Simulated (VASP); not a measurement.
# Be3TeSe2 (Immm) in VASP: a series of runs, part 2 of 2

VASP 6.6.1. Earlier steps stand in the parts before.

## (3) Single point, PBE

This run uses another cell than the first one, of 16.51 Å³/atom.

INCAR reads:

```
SYSTEM = Be3TeSe2
PREC = Accurate
ENCUT = 600
EDIFF = 1E-6
ISMEAR = 0
SIGMA = 0.15
LREAL = .FALSE.
LASPH = .TRUE.
NELM = 120
ALGO = Normal
ISIF = 2
LWAVE = .FALSE.
LCHARG = .FALSE.
GGA = PE
NBANDS = 21
GGA_COMPAT = .FALSE.
```

KPOINTS reads:

```
regular mesh
0
G
  4 4 4
  0 0 0
```

POSCAR reads:

```
Be3TeSe2
1.0
   -1.7782318655      2.5288088649      5.5081783662
    1.7782318655     -2.5288088649      5.5081783662
    1.7782318655      2.5288088649     -5.5081783662
Be Te Se
3 1 2
Direct
    0.0000000000      0.0000000000      0.0000000000
    0.6907071686      0.6907071686      0.0000000000
    0.3092928314      0.3092928314      0.0000000000
    0.5000000000      0.0000000000      0.5000000000
    0.1684328706      0.6684328706      0.5000000000
    0.8315671294      0.3315671294      0.5000000000
```

Potentials or basis: VASP PAW PBE potentials, release 64 (Be, Te, Se).

Launch:

```console
$ cat potpaw_PBE.64/Be/POTCAR potpaw_PBE.64/Te/POTCAR potpaw_PBE.64/Se/POTCAR > POTCAR
$ mpirun -np 1 vasp_std > vasp.out
```

OUTCAR:

```text
SYSTEM = Be3TeSe2
   PREC = Accurate
   ENCUT = 600
   EDIFF = 1E-6
   ISMEAR = 0
   LREAL = .FALSE.
   LASPH = .TRUE.
   NELM = 120
   ISIF = 2
   GGA = PE

 ion  position               nearest neighbor table
   1  0.000  0.000  0.000-   4 2.53   4 2.53   6 2.57   5 2.57   6 2.57   5 2.57
   2  0.691  0.691  0.000-   6 2.36   6 2.36   5 2.54   5 2.54   4 2.75   4 2.75
   3  0.309  0.309  0.000-   5 2.36   5 2.36   6 2.54   6 2.54   4 2.75   4 2.75
   4  0.500  0.000  0.500-   1 2.53   1 2.53   2 2.75   3 2.75   3 2.75   2 2.75
   5  0.168  0.668  0.500-   3 2.36   3 2.36   2 2.54   2 2.54   1 2.57   1 2.57
   6  0.832  0.332  0.500-   2 2.36   2 2.36   3 2.54   3 2.54   1 2.57   1 2.57

  LATTYP: Found a body centered orthorhombic cell.
 ALAT       =     3.5564637310
 B/A-ratio  =     1.4220917497
 C/A-ratio  =     3.0975591390

  Lattice vectors:

 A1 = (  -1.7782318655,   2.5288088649,   5.5081783662)
 A2 = (   1.7782318655,  -2.5288088649,   5.5081783662)
 A3 = (   1.7782318655,   2.5288088649,  -5.5081783662)

Analysis of symmetry for initial positions (statically):
=====================================================================
 Subroutine PRICEL returns:
 Original cell was already a primitive cell.

 Routine SETGRP: Setting up the symmetry group for a
 body centered orthorhombic supercell.

 Subroutine GETGRP returns: Found  8 space group operations
 (whereof  8 operations were pure point group operations)
 out of a pool of  8 trial point group operations.

The static configuration has the point symmetry D_2h.

Analysis of symmetry for dynamics (positions and initial velocities):
=====================================================================
 Subroutine PRICEL returns:
 Original cell was already a primitive cell.

 Routine SETGRP: Setting up the symmetry group for a
[... 125 lines left out ...]
   IMIX   =      4    mixing-type and parameters
     AMIX     =   0.40;   BMIX     =  1.00
     AMIX_MAG =   1.60;   BMIX_MAG =  1.00
  volume/ion in A,a.u.               =      16.51       111.43
  Fermi-wavevector in a.u.,A,eV,Ry     =   1.020519  1.928501 14.169912  1.041459
  Thomas-Fermi vector in A             =   2.154093
   LORBIT       =      0    0 simple, 1 ext, 2 COOP (PROOUT), +10 PAW based schemes
   GGA     = PE    functional components
   LHFCALC =     F    Hartree Fock is set to
   AEXX    =    0.0000 exact exchange contribution
   IVDW    =     0    specifies the selected vdW correction
   LEPSILON=     F    determine dielectric tensor
   LRPA    =     F    only Hartree local field effects (RPA)
 non-spin polarized calculation
 Gauss-broadening in eV      SIGMA  =   0.15
  energy-cutoff  :      600.00
  volume of cell :       99.08
 maximum number of plane-waves:      3328
   NGX = 25   NGY = 25   NGZ = 25

 number of electron      24.0000000 magnetization

 Free energy of the ion-electron system (eV)
  ---------------------------------------------------
  ext. energy  EPLUGINS =         0.00000000
  ---------------------------------------------------
  free energy    TOTEN  =       -21.95545493 eV

  energy without entropy =      -21.94264396  energy(sigma->0) =      -21.94904944

 E-fermi :   6.5043     XC(G=0): -10.1128

 val. band max:        6.4878432212   @ k =  -0.2500   0.2500   0.2500
 cond. band min:       6.5882690021   @ k =  -0.2500  -0.2500   0.2500
 fundamental gap:      0.1004257809
 Fermi energy:         6.5042626034

 k-point     1 :       0.0000    0.0000    0.0000
  band No.  band energies     occupation
      1      -8.4955      2.00000
      2      -6.6466      2.00000
      3      -5.0925      2.00000
      4       0.6201      2.00000
      5       0.6261      2.00000
      6       0.7205      2.00000
[... 421 lines left out ...]
     20      12.3041      0.00000
     21      13.2012      0.00000

------------------------ aborting loop because EDIFF is reached ----------------------------------------

  FORCE on cell =-STRESS in cart. coord.  units (eV):
  Direction    XX          YY          ZZ          XY          YZ          ZX
  --------------------------------------------------------------------------------------
  -------------------------------------------------------------------------------------
  Total        0.1230941      0.0949306     -0.3247106      0.0000000      0.0000000      0.0000000
  in kB        1.9905612      1.5351281     -5.2509111      0.0000000      0.0000000      0.0000000
  external PRESSURE =      -0.5750739 kB  Pullay stress =       0.0000000 kB

 VOLUME and BASIS-vectors are now :
 -----------------------------------------------------------------------------
  energy-cutoff  :      600.00
  volume of cell :       99.08
      direct lattice vectors                 reciprocal lattice vectors
    -1.778231866  2.528808865  5.508178366     0.000000000  0.197721547  0.090774112
     1.778231866 -2.528808865  5.508178366     0.281178180  0.000000000  0.090774112
     1.778231866  2.528808865 -5.508178366     0.281178180  0.197721547  0.000000000

 POSITION                                       TOTAL-FORCE (eV/Angst)
 -----------------------------------------------------------------------------------
      0.00000      0.00000      0.00000         0.000000      0.000000     -0.000000
      0.00000      0.00000      7.60908         0.000000     -0.000000      0.028334
      0.00000      0.00000      3.40728        -0.000000      0.000000     -0.028334
      0.00000      2.52881      0.00000         0.000000      0.000000     -0.000000
      1.77823      0.00000      1.85552         0.000000      0.000000     -0.000917
      0.00000      2.52881      3.65266         0.000000      0.000000      0.000917
 -----------------------------------------------------------------------------------
    total drift:                                0.000000      0.000000     -0.000000

  FREE ENERGIE OF THE ION-ELECTRON SYSTEM (eV)
  ---------------------------------------------------
  free  energy   TOTEN  =       -21.9554549315 eV

  energy  without entropy=      -21.9426439561  energy(sigma->0) =      -21.94904944
```

It took 62 s on 1 thread of Intel Xeon 8481C, shared host; peak memory 0.36 GiB.

Results:

| Quantity | Value |
| --- | --- |
| Free energy | -21.9555 eV |
| Pressure | -0.1 GPa |
| Largest force | 0.028 eV/Å |
| Band gap on the k mesh | zero (bands 12 and 13 overlap by 0.78 eV) |

Forces on the atoms (eV/Å):
```
Be   0.000  0.000  0.000
Be   0.000  0.000  0.028
Be   0.000  0.000 -0.028
Te   0.000  0.000  0.000
Se   0.000  0.000 -0.001
Se   0.000  0.000  0.001
```

Caveat: the k points lie up to 0.46 Å⁻¹ apart, too coarse for converged energies and pressures of a metal; semilocal functionals underestimate gaps, and a narrow one can read as zero; spin-orbit coupling is left out, which moves the levels of the heavy elements.

The gap in the log of VASP goes by the Fermi energy; the results here count the filled bands.